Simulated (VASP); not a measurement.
# Si15O32 (a cell with a defect) in VASP: notebook, part 2 of 2

VASP 6.6.1. Earlier steps stand in the parts before.

**3. Single point, PBE, collinear spin**

Input file INCAR:

```
ALGO     = Normal         # electronic algorithm
EDIFF    = 1E-6           # SCF threshold, eV
ENCUT    = 520            # plane-wave cutoff, eV
GGA      = PE             # functional
GGA_COMPAT= F            
ISIF     = 2              # what is computed and relaxed
ISMEAR   = -1             # smearing method
ISPIN    = 2              # spin polarisation
LASPH    = T              # aspherical terms in the spheres
LCHARG   = T              # write CHGCAR
LELF     = T              # ELF
LORBIT   = 11             # projections on sites
LREAL    = Auto         
LVHAR    = T            
LWAVE    = F              # write WAVECAR
MAGMOM   = 0 0 0 0 0 0 0 0 0 0 0 0 0 0 0 0 0 0.02 0.2 0 0.02 0 0 0 0.02 0 0.16 0 0 0 0 0 0 0 0.02 0 0 0.15 0 0 0 0 0 0 0.17 0 0 # initial moments
NBANDS   = 159            # bands
NELECT   = 255.0        
NELM     = 200            # most SCF steps
NUPDOWN  = 1.0            # fixed moment
PREC     = Accurate       # precision mode
SIGMA    = 0.01           # smearing width, eV
```

Input file KPOINTS:

```
k-points
0
Gamma
  1 1 1
```

Input file POSCAR:

```
Si15O32
1.0
   -5.0813926894      5.0813926894      7.0944098913
    5.0813926894     -5.0813926894      7.0944098913
    5.0813926894      5.0813926894     -7.0944098913
Si O
15 32
Direct
    0.1011718800      0.1201370463      0.7366366162
    0.0969880126      0.6502785481      0.2204243206
    0.6301223362      0.0677091137      0.2108243413
    0.4780453451      0.2503796046      0.0146806008
    0.4554915984      0.7616726979      0.5310107853
    1.0133931333      0.2483604870      0.4903818930
    1.0090921670      0.7983465491     -0.0072118645
   -0.0045502345      0.2719912203      0.0059916326
   -0.0198456540      0.7419028539      0.4826036631
    0.5656843370      0.2444458705      0.5086618573
    0.5105184271      0.6912730825     -0.0146445547
    0.1928286651      0.1663415175      0.2835373882
    0.1284216392      0.6190848870      0.7371938954
    0.6157112930      0.1425913951      0.7804941900
    0.5983141841      0.6331525638      0.2894391436
   -0.0047519482      0.1549011430      0.8218597912
    0.0183600365      0.6500402211      0.3287281959
    0.5497440832      0.0895195172      0.3211170987
    0.6016852263      0.5758559210      0.9236048240
    0.0158204321      0.4313556218      0.5560179530
    0.1639071918      0.9755525187      0.1566348579
    0.5042711913      0.4370314505      0.1549857434
    0.5551219414      0.9559888496      0.7038812546
    0.2850169325      0.1497775971      0.8921709817
    0.2878569850      0.7575239648      0.3624255795
    0.8280940079      0.1270607375      0.3432468924
    0.8549257760      0.8295985551      0.8775930877
    0.3846449184      0.2650489152      0.4235763000
    0.3124073966      0.6238447764      0.8334273926
    0.8109327539      0.2282891946      0.9456525898
    0.7914962875      0.6597769892      0.3868084751
    0.1074128946      0.2401954321      0.1618416634
    0.0940270323      0.7318324657      0.6577329159
    0.5690877727      0.1594887414      0.6147521278
    0.5364067944      0.7134707652      0.1744562705
    0.0697907667      0.4582759274      0.0829284056
    0.0189794930      0.9327397485      0.5580195637
    0.7182615154      0.3926897672      0.6185499459
    0.5668645662      0.8789220728      0.0471955908
    0.1131490948      0.1930770391      0.3985144623
    0.0820471647      0.6768060989      0.8833225999
    0.5258341178      0.2368106537      0.8785120613
    0.5667198149      0.7127564106      0.4483121416
    0.5825083861      0.1751546263      0.1245696710
    0.4031591385      0.6538302406      0.5792968213
    1.1017188752      0.2370742599      0.6697324194
    1.0036672497      0.7263075795      0.1074808105
```

Potentials or basis: VASP PAW PBE potentials, release 64 (Si, O).

Run with:

```sh
$ cat potpaw_PBE.64/Si/POTCAR potpaw_PBE.64/O/POTCAR > POTCAR
$ mpirun -np 1 vasp_gam > vasp.out
```

OUTCAR:

```text
EDIFF = 1E-6
   ENCUT = 520
   GGA = PE
   ISIF = 2
   ISMEAR = -1
   ISPIN = 2
   LASPH = T
   LORBIT = 11
   LREAL = Auto
   NELECT = 255.0
   NELM = 200
   NUPDOWN = 1.0
   PREC = Accurate

 ion  position               nearest neighbor table
   1  0.101  0.120  0.737-  16 1.62  37 1.62  46 1.63  24 1.63   6 3.11   8 3.11   4 3.13   9 3.13

   2  0.097  0.650  0.220-  47 1.61  25 1.62  17 1.64  36 1.65   5 3.07   7 3.12   8 3.14
   3  0.630  0.068  0.211-  39 1.61  18 1.61  26 1.64  44 1.64  10 3.05  11 3.12
   4  0.478  0.250  0.015-  22 1.62  42 1.62  44 1.62  24 1.64  14 3.07   1 3.13
   5  0.455  0.762  0.531-  45 1.57  43 1.65  23 1.66  25 1.69   2 3.07
   6  0.013  0.248  0.490-  26 1.62  40 1.62  20 1.62  46 1.64  13 3.07   1 3.11
   7  0.009  0.798  0.993-  27 1.57  41 1.66  47 1.66  21 1.68  12 3.09   2 3.12  13 3.15
   8  0.995  0.272  0.006-  32 1.62  30 1.62  36 1.63  16 1.64   1 3.11   2 3.14  14 3.15
   9  0.980  0.742  0.483-  31 1.61  17 1.61  33 1.62  37 1.64   1 3.13  13 3.13
  10  0.566  0.244  0.509-  38 1.57  34 1.66  28 1.66  18 1.68   3 3.05  12 3.11
  11  0.511  0.691  0.985-  19 1.57  29 1.65  39 1.66  35 1.69  15 3.11   3 3.12
  12  0.193  0.166  0.284-  28 1.61  21 1.62  32 1.64  40 1.64   7 3.09  10 3.11
  13  0.128  0.619  0.737-  29 1.60  41 1.61  33 1.64  20 1.64   6 3.07   9 3.13   7 3.15
  14  0.616  0.143  0.780-  34 1.60  23 1.61  42 1.64  30 1.64   4 3.07   8 3.15
  15  0.598  0.633  0.289-  43 1.60  35 1.62  31 1.64  22 1.64  11 3.11
  16  0.995  0.155  0.822-   1 1.62   8 1.64
  17  0.018  0.650  0.329-   9 1.61   2 1.64
  18  0.550  0.090  0.321-   3 1.61  10 1.68
  19  0.602  0.576  0.924-  11 1.57
  20  0.016  0.431  0.556-   6 1.62  13 1.64
  21  0.164  0.976  0.157-  12 1.62   7 1.68
  22  0.504  0.437  0.155-   4 1.62  15 1.64
  23  0.555  0.956  0.704-  14 1.61   5 1.66
  24  0.285  0.150  0.892-   1 1.63   4 1.64
  25  0.288  0.758  0.362-   2 1.62   5 1.69
  26  0.828  0.127  0.343-   6 1.62   3 1.64
  27  0.855  0.830  0.878-   7 1.57
  28  0.385  0.265  0.424-  12 1.61  10 1.66
  29  0.312  0.624  0.833-  13 1.60  11 1.65
  30  0.811  0.228  0.946-   8 1.62  14 1.64
[... 432 lines left out ...]
 Fermi energy:         1.1458885222

 spin component 2

 k-point     1 :       0.0000    0.0000    0.0000
  band No.  band energies     occupation
      1     -20.3767      1.00000
      2     -19.8382      1.00000
      3     -19.8057      1.00000
      4     -19.7878      1.00000
      5     -19.6523      1.00000
      6     -19.2320      1.00000
[... 131 lines left out ...]
    138       7.8835      0.00000
    139       7.9560      0.00000
 [bands above 139 left out]

------------------------ aborting loop because EDIFF is reached ----------------------------------------

  FORCE on cell =-STRESS in cart. coord.  units (eV):
  Direction    XX          YY          ZZ          XY          YZ          ZX
  --------------------------------------------------------------------------------------
  -------------------------------------------------------------------------------------
  Total       20.3142212     15.6189973     17.6997552      1.8612589      1.2732374     -1.3794917
  in kB       44.4190201     34.1524565     38.7022359      4.0698236      2.7840574     -3.0163927
  external PRESSURE =      39.0912375 kB  Pullay stress =       0.0000000 kB

 VOLUME and BASIS-vectors are now :
 -----------------------------------------------------------------------------
  energy-cutoff  :      520.00
  volume of cell :      732.73
      direct lattice vectors                 reciprocal lattice vectors
    -5.081392689  5.081392689  7.094409891     0.000000000  0.098398221  0.070478025
     5.081392689 -5.081392689  7.094409891     0.098398221  0.000000000  0.070478025
     5.081392689  5.081392689 -7.094409891     0.098398221  0.098398221  0.000000000

 POSITION                                       TOTAL-FORCE (eV/Angst)
 -----------------------------------------------------------------------------------
      3.83951      3.64677     -3.65595        -0.003261     -0.005676     -0.013627
      3.93155     -1.69142      3.73763        -0.012665     -0.021033     -0.032385
     -1.78656      3.92912      3.45503        -0.033882      0.001851      0.051688
     -1.08226      1.23146      5.06359         0.012858     -0.001160     -0.013139
      4.25410      1.14245      4.86785         0.014957     -0.000076      0.141746
      3.68578      1.29786     -1.62198        -0.019009      0.005139     -0.006227
[... 39 lines left out ...]
      4.09097      2.71538     -2.34782        -0.001844     -0.017998      0.003468
      4.21817     -3.12587      4.41623        -0.003166     -0.009507      0.023910
 -----------------------------------------------------------------------------------
    total drift:                               -0.002009     -0.000372     -0.001331

  FREE ENERGIE OF THE ION-ELECTRON SYSTEM (eV)
  ---------------------------------------------------
  free  energy   TOTEN  =      -356.3329906708 eV

  energy  without entropy=     -356.3308017252  energy(sigma->0) =     -356.33189620

 total charge

# of ion       s       p       d       tot
------------------------------------------
    1        0.644   0.993   0.000   1.637
    2        0.643   0.983   0.000   1.626
    3        0.641   0.987   0.000   1.628
    4        0.641   0.992   0.000   1.633
    5        0.657   0.983   0.000   1.640
    6        0.639   0.987   0.000   1.627
[... 39 lines left out ...]
   46        1.547   3.691   0.000   5.238
   47        1.548   3.682   0.000   5.230
--------------------------------------------------
tot         59.308 132.016   0.000 191.324

 magnetization (x)

# of ion       s       p       d       tot
------------------------------------------
    1       -0.000  -0.000   0.000  -0.000
    2       -0.000   0.000   0.000  -0.000
    3       -0.000   0.000   0.000  -0.000
    4       -0.000  -0.000   0.000  -0.000
    5       -0.001  -0.000   0.000  -0.002
    6       -0.000  -0.000   0.000  -0.000
[... 39 lines left out ...]
   46       -0.000  -0.000   0.000  -0.000
   47       -0.000  -0.000   0.000  -0.000
--------------------------------------------------
tot          0.005   0.768   0.000   0.773
```

Run time: 21 min. Hardware: 1 thread of Oxide Virtual Turin-like, shared host; peak memory 1.3 GiB.

What came out:

```yaml
Free_energy: -356.3330 eV
Largest_force: 0.152 eV/Å
Net_moment: 1.00 μB per cell
Site_moments: Si -0.00, +0.00 (each value once); O +0.00, +0.01, +0.21, +0.02, -0.00, +0.17, +0.16, +0.18 (each value once) μB
Valence_electrons_inside_the_program's_atomic_spheres: Si 1.64, 1.63, 1.62 (each value once); O 5.24, 5.25, 5.22, 5.03, 5.21, 5.04, 5.23 (each value once)
```

Forces in eV/Å, atoms in the order of the input:
```
Si  -0.003 -0.006 -0.014
Si  -0.013 -0.021 -0.032
Si  -0.034  0.002  0.052
Si   0.013 -0.001 -0.013
Si   0.015  0.000  0.142
Si  -0.019  0.005 -0.006
Si  -0.040  0.131 -0.016
Si   0.002  0.009 -0.012
Si  -0.012 -0.009 -0.004
Si  -0.025 -0.049 -0.142
Si   0.097 -0.093 -0.004
Si   0.044 -0.020  0.010
Si  -0.016 -0.010  0.016
Si   0.037  0.005 -0.002
Si  -0.001  0.038 -0.022
O    0.011  0.014  0.002
O   -0.005  0.001  0.022
O    0.044 -0.001 -0.005
O   -0.125  0.074  0.019
O    0.012  0.006  0.011
O   -0.022 -0.011 -0.023
O   -0.001  0.005  0.025
O   -0.034 -0.017 -0.013
O    0.003  0.007  0.025
O    0.008  0.030  0.015
O    0.016 -0.026 -0.007
O    0.033 -0.137 -0.002
O   -0.021  0.039  0.008
O    0.014  0.025  0.011
O   -0.012 -0.024  0.000
O    0.010 -0.021 -0.005
O   -0.007  0.000 -0.009
O   -0.004  0.004 -0.012
O   -0.003 -0.011  0.034
O   -0.011 -0.021  0.023
O    0.013  0.003 -0.001
O   -0.008  0.006 -0.006
O    0.045  0.057  0.130
O   -0.019  0.011 -0.035
O   -0.018 -0.004  0.025
O    0.039 -0.011 -0.010
O   -0.006  0.013 -0.012
O    0.022 -0.018 -0.032
O   -0.009  0.015 -0.026
O   -0.007  0.039 -0.133
O   -0.002 -0.018  0.003
O   -0.003 -0.010  0.024
```

Caveat: the k points lie up to 0.76 Å⁻¹ apart; the cell carries a net charge on a neutralising background, which shifts energy and pressure; the cell is charged against a uniform background, so pressure and absolute levels hang on convention; the total moment is fixed, so each spin has its own Fermi level and the state may be an excited one.
